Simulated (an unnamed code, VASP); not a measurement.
## One calculation of Ni, two programs

```
Ni
1.0
     3.51848    3.51848    3.51848
    -3.51848   -3.51848    3.51848
     3.51848   -3.51848   -3.51848
Ni
16
Cartesian
  1.7592 -3.5185 -1.7592
  3.5185 -1.7592 -1.7592
  0.0000 -3.5185 0.0000
  1.7592 -1.7592 0.0000
  3.5185 0.0000 0.0000
  1.7592 -3.5185 1.7592
  3.5185 -1.7592 1.7592
  0.0000 0.0000 0.0000
  -1.7592 -3.5185 1.7592
  0.0000 -1.7592 1.7592
  1.7592 0.0000 1.7592
  3.5185 1.7592 1.7592
  1.7592 -1.7592 3.5185
  -1.7592 -1.7592 3.5185
  0.0000 0.0000 3.5185
  1.7592 1.7592 3.5185
```

Alike in both runs: task single point; functional PBE; k mesh 5 × 5 × 5; occupations gaussian, width 0.1 eV; collinear spin.

|  | VASP | unnamed code |
| --- | --- | --- |
| version | VASP 6.6.1 | unnamed code |
| potentials or method | VASP PAW PBE potentials, release 64 (Ni) | scalar-relativistic, plane waves, PAW |
| plane-wave cutoff (eV) | 520 | 420 |
| valence electrons in the cell | 160 | 288 |

|  | VASP | unnamed code | unnamed code less VASP |
| --- | --- | --- | --- |
| gap on the k mesh at the Fermi level (eV) | none | none | - |
| pressure (GPa) | 0.0 | 0.1 | +0.05 |
| net moment per atom (μB) | 0.64 | 0.65 | +0.011 |
| size of the moment on the site where the two differ most (μB) | 0.66 | 0.69 | +0.038 |

Site moments also hang on the region over which each program counts them. A gap of «none» marks a metal or a gap that the smearing closes. The functional is the same, so the differences come from potentials, cutoffs and numerics. VASP's potentials hold 160 valence electrons a cell and the unnamed code's 288, so a difference there can come from the potentials and not from the codes.

Run times:

- unnamed code: 58 s of wall time on 4 threads of an AMD EPYC (Zen 3), started by `dft run input.yaml --threads 4 --pin off --max-ram 8192MiB --backend cpu --events-out ev --progress --plain --runs-dir out`.

Each time is that of a single run on a shared host, so it is rough. A time includes anything else that the run computed. The unnamed code was a development build. These times show the scale of the cost.
